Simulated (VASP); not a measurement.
# Nb (Pm-3m) in VASP: a series of runs

Runs on Nb. Level: PBE. Tasks: single point.

Program: VASP 6.6.1. These are calculated values, not measurements. Logs are shortened: lines on timing, memory, paths and dates and some standing lists are left out, and cuts for length are marked.

### Step 1. The cell of the first run

It takes space group Pm-3m (No. 221, cubic). The conventional cell has a = 2.680 Å, b = 2.680 Å, c = 2.680 Å, α = 90.00°, β = 90.00°, γ = 90.00°. Within 3.5 Å of Nb (site symmetry m-3m) lie 6 Nb at 2.68 Å.

### Step 2. Single point, PBE (volume scaled by 0.96)

INCAR

```
SYSTEM = Nb
ALGO = Normal
EDIFF = 1E-7
ENCUT = 520
GGA = PE
ISIF = 2
ISMEAR = -1
LASPH = .True.
LCHARG = .True.
LELF = .True.
LREAL = .False.
LVHAR = .True.
LWAVE = .False.
NBANDS = 12
NELM = 100
PREC = Accurate
SIGMA = 0.03
```

KPOINTS

```
k-points
0
Gamma
  13 13 13
  0 0 0
```

POSCAR

```
Nb
1.0
    2.6800409270      0.0000000000      0.0000000000
    0.0000000000      2.6800409270      0.0000000000
    0.0000000000      0.0000000000      2.6800409270
Nb
1
Direct
    0.0000000000      0.0000000000      0.0000000000
```

Potentials or basis: VASP PAW PBE potentials, release 64 (Nb_sv).

The run is started by

```console
$ cat potpaw_PBE.64/Nb_sv/POTCAR > POTCAR
$ mpirun -np 1 vasp_std > vasp.out
```

OUTCAR:

```text
SYSTEM = Nb
   EDIFF = 1E-7
   ENCUT = 520
   GGA = PE
   ISIF = 2
   ISMEAR = -1
   LASPH = .True.
   LREAL = .False.
   NELM = 100
   PREC = Accurate

 ion  position               nearest neighbor table
   1  0.000  0.000  0.000-

  LATTYP: Found a simple cubic cell.
 ALAT       =     2.6800409270

  Lattice vectors:

 A1 = (   2.6800409270,   0.0000000000,   0.0000000000)
 A2 = (   0.0000000000,   2.6800409270,   0.0000000000)
 A3 = (   0.0000000000,   0.0000000000,   2.6800409270)

Analysis of symmetry for initial positions (statically):
=====================================================================
 Subroutine PRICEL returns:
 Original cell was already a primitive cell.

 Routine SETGRP: Setting up the symmetry group for a
 simple cubic supercell.

 Subroutine GETGRP returns: Found 48 space group operations
 (whereof 48 operations were pure point group operations)
 out of a pool of 48 trial point group operations.

The static configuration has the point symmetry O_h .

Analysis of symmetry for dynamics (positions and initial velocities):
=====================================================================
 Subroutine PRICEL returns:
 Original cell was already a primitive cell.

 Routine SETGRP: Setting up the symmetry group for a
 simple cubic supercell.

 Subroutine GETGRP returns: Found 48 space group operations
 (whereof 48 operations were pure point group operations)
 out of a pool of 48 trial point group operations.

The dynamic configuration has the point symmetry O_h .

 Subroutine INISYM returns: Found 48 space group operations
 (whereof 48 operations are pure point group operations),
 and found     1 'primitive' translations

----------------------------------------------------------------------------------------

                                     Primitive cell

  volume of cell :      19.2497

  direct lattice vectors                    reciprocal lattice vectors
     2.680040927  0.000000000  0.000000000     0.373128630  0.000000000  0.000000000
     0.000000000  2.680040927  0.000000000     0.000000000  0.373128630  0.000000000
     0.000000000  0.000000000  2.680040927     0.000000000  0.000000000  0.373128630

  length of vectors
     2.680040927  2.680040927  2.680040927     0.373128630  0.373128630  0.373128630

  position of ions in fractional coordinates (direct lattice)
     0.000000000  0.000000000  0.000000000

  ion indices of the primitive-cell ions
   primitive index   ion index
                 1           1
[... 73 lines left out ...]
   LREAL  =      F    real-space projection
   EDIFFG = 0.1E-05   stopping-criterion for IOM
   NSW    =      0    number of steps for IOM
   IBRION =     -1    ionic relax: 0-MD 1-quasi-New 2-CG
   NFREE  =      0    steps in history (QN), initial steepest desc. (CG)
   ISIF   =      2    stress and relaxation
   ISYM   =      2    0-nonsym 1-usesym 2-fastsym
   POTIM  = 0.5000    time-step for ionic-motion
   TEBEG  =    0.0;   TEEND  =   0.0 temperature during run
   PSTRESS=    0.0 pullay stress
   NELECT =      13.0000    total number of electrons
   NUPDOWN=      -1.0000    fix difference up-down
   EMIN   =  10.00;   EMAX   =-10.00  energy-range for DOS
   EFERMI =   0.00;   METHOD = LEGACY
   ISMEAR =    -1;   SIGMA  =   0.03  broadening in eV -4-tet -1-fermi 0-gaus
   EFERMI_NEDOS =   21; number of points for ismear=-14 and -15
   IALGO  =     38    algorithm
   IMIX   =      4    mixing-type and parameters
     AMIX     =   0.40;   BMIX     =  1.00
     AMIX_MAG =   1.60;   BMIX_MAG =  1.00
  volume/ion in A,a.u.               =      19.25       129.90
  Fermi-wavevector in a.u.,A,eV,Ry     =   1.436309  2.714230 28.068592  2.062983
  Thomas-Fermi vector in A             =   2.555511
   LORBIT       =      0    0 simple, 1 ext, 2 COOP (PROOUT), +10 PAW based schemes
   GGA     = PE    functional components
   LHFCALC =     F    Hartree Fock is set to
   AEXX    =    0.0000 exact exchange contribution
   IVDW    =     0    specifies the selected vdW correction
   LEPSILON=     F    determine dielectric tensor
   LRPA    =     F    only Hartree local field effects (RPA)
 non-spin polarized calculation
  energy-cutoff  :      520.00
  volume of cell :       19.25
 maximum number of plane-waves:       531
 NGX is ok and might be reduce to    20
   NGX =  9   NGY =  9   NGZ =  9

 number of electron      12.9999999 magnetization

 Free energy of the ion-electron system (eV)
  ---------------------------------------------------
  ext. energy  EPLUGINS =         0.00000000
  ---------------------------------------------------
  free energy    TOTEN  =        -9.22883701 eV

  energy without entropy =       -9.22631920  energy(sigma->0) =       -9.22757811

 E-fermi :  10.3823     XC(G=0): -12.0420

 val. band max:       10.3634044176   @ k =   0.4615   0.3077   0.2308
 cond. band min:      10.4016657521   @ k =   0.3846   0.0769   0.0000
 fundamental gap:      0.0382613346
 Fermi energy:        10.3823239526

 k-point     1 :       0.0000    0.0000    0.0000
  band No.  band energies     occupation
      1     -44.2864      2.00000
      2     -19.4773      2.00000
      3     -19.4773      2.00000
      4     -19.4773      2.00000
      5       4.6840      2.00000
      6       7.4253      2.00000
      7       7.4253      2.00000
      8      15.7324      0.00000
      9      15.7324      0.00000
     10      15.7324      0.00000
     11      25.3690      0.00000
     12      25.3690      0.00000
[... 331 lines left out ...]
 k-point    24 :       0.3846    0.3077    0.0000
  band No.  band energies     occupation
      1     -43.9538      2.00000
      2     -20.7587      2.00000
      3     -20.4197      2.00000
      4     -19.2464      2.00000
      5       7.2928      2.00000
      6       8.7270      2.00000
      7      12.4843      0.00000
      8      13.0654      0.00000
      9      13.7629      0.00000
     10      14.1763      0.00000
     11      20.3860      0.00000
     12      24.7014      0.00000

 [... further k-points ...]
[... 5 lines left out ...]
  --------------------------------------------------------------------------------------
  -------------------------------------------------------------------------------------
  Total        0.6870346      0.6870346      0.6870346     -0.0000000     -0.0000000      0.0000000
  in kB       57.1827320     57.1827320     57.1827320     -0.0000000     -0.0000000      0.0000000
  external PRESSURE =      57.1827320 kB  Pullay stress =       0.0000000 kB

 VOLUME and BASIS-vectors are now :
 -----------------------------------------------------------------------------
  energy-cutoff  :      520.00
  volume of cell :       19.25
      direct lattice vectors                 reciprocal lattice vectors
     2.680040927  0.000000000  0.000000000     0.373128630  0.000000000  0.000000000
     0.000000000  2.680040927  0.000000000     0.000000000  0.373128630  0.000000000
     0.000000000  0.000000000  2.680040927     0.000000000  0.000000000  0.373128630

 POSITION                                       TOTAL-FORCE (eV/Angst)
 -----------------------------------------------------------------------------------
      0.00000      0.00000      0.00000         0.000000      0.000000      0.000000
 -----------------------------------------------------------------------------------
    total drift:                               -0.000000     -0.000000     -0.000000

  FREE ENERGIE OF THE ION-ELECTRON SYSTEM (eV)
  ---------------------------------------------------
  free  energy   TOTEN  =        -9.2288370149 eV

  energy  without entropy=       -9.2263192038  energy(sigma->0) =       -9.22757811
```

It took 18 s on 1 thread of AMD EPYC 7R13, shared host; peak memory 0.1 GiB.

What came out:

```
Free energy : -9.2288 eV
Pressure    : 5.7 GPa
```

### Step 3. Single point, PBE (volume scaled by 0.98)

INCAR

```
SYSTEM = Nb
ALGO = Normal
EDIFF = 1E-7
ENCUT = 520
GGA = PE
ISIF = 2
ISMEAR = -1
LASPH = .TRUE.
LCHARG = .FALSE.
LREAL = .FALSE.
LWAVE = .FALSE.
NBANDS = 12
NELM = 80
PREC = Accurate
SIGMA = 0.03
```

KPOINTS

```
k-points
0
G
  13 13 13
  0 0 0
```

POSCAR

```
Nb
1.0
    2.6985245519      0.0000000000      0.0000000000
    0.0000000000      2.6985245519      0.0000000000
    0.0000000000      0.0000000000      2.6985245519
Nb
1
Direct
    0.0000000000      0.0000000000      0.0000000000
```

Potentials or basis: VASP PAW PBE potentials, release 64 (Nb_sv).

The run is started by

```console
$ cat potpaw_PBE.64/Nb_sv/POTCAR > POTCAR
$ mpirun -np 1 vasp_std > vasp.out
```

Run time: 18 s. Hardware: 1 thread of AMD EPYC 7R13, shared host; peak memory 0.1 GiB.

It converged, with:

```
Free energy : -9.2394 eV
Pressure    : 2.6 GPa
```

Levels at points of the mesh, in eV from the Fermi level:
```
           k point  band 5  band 6  band 7  band 8  band 9  band 10
(0.00, 0.00, 0.00)   -5.66   -2.88   -2.88    5.22    5.22     5.22
```

### Step 4. Single point, PBE (volume scaled by 1.04)

INCAR

```
SYSTEM = Nb
ALGO     = Normal         ! electronic algorithm
EDIFF    = 1E-6           ! SCF threshold, eV
ENCUT    = 520            ! plane-wave cutoff, eV
GGA      = PE             ! functional
ISIF     = 2              ! what is computed and relaxed
ISMEAR   = -1             ! smearing method
LASPH    = .TRUE.         ! aspherical terms in the spheres
LCHARG   = .FALSE.        ! write CHGCAR
LREAL    = .FALSE.        ! projectors in reciprocal space
LWAVE    = .FALSE.        ! write WAVECAR
NBANDS   = 12             ! bands
NELM     = 60             ! most SCF steps
PREC     = Accurate       ! precision mode
SIGMA    = 0.03           ! smearing width, eV
```

KPOINTS is that of step 3.

POSCAR

```
Nb
1.0
    2.7525092996      0.0000000000      0.0000000000
    0.0000000000      2.7525092996      0.0000000000
    0.0000000000      0.0000000000      2.7525092996
Nb
1
Direct
    0.0000000000      0.0000000000      0.0000000000
```

The run is started by

```console
$ cat potpaw_PBE.64/Nb_sv/POTCAR > POTCAR
$ mpirun -np 1 vasp_std > vasp.out
```

It took 19 s on 1 thread of AMD EPYC 7R13, shared host; peak memory 0.1 GiB.

Results (log left out):

```yaml
Free_energy: -9.2296 eV
Pressure: -5.0 GPa
```

Levels at points of the mesh, in eV from the Fermi level:
| k point | band 4 | band 5 | band 6 | band 7 | band 8 | band 9 | band 10 | band 11 |
| --- | --- | --- | --- | --- | --- | --- | --- | --- |
| (0.00, 0.00, 0.00) | -30.08 | -5.52 | -2.66 | -2.66 | 4.85 | 4.85 | 4.85 | 14.29 |

### Step 5. Overview

```csv
cell,gap on the mesh (eV),pressure (GPa)
"a = 2.680 Å, 1 atom",none,5.7
"a = 2.699 Å, 1 atom",none,2.6
"a = 2.753 Å, 1 atom",none,-5.0
```

Alike in all rows: task single point; level PBE; potentials or basis VASP PAW PBE potentials, release 64 (Nb_sv); no spin polarisation; k mesh 13 × 13 × 13; cutoff (eV) 520; smearing fermi-dirac 0.03 eV.

Absolute energies hang on the potentials; compare differences alone.
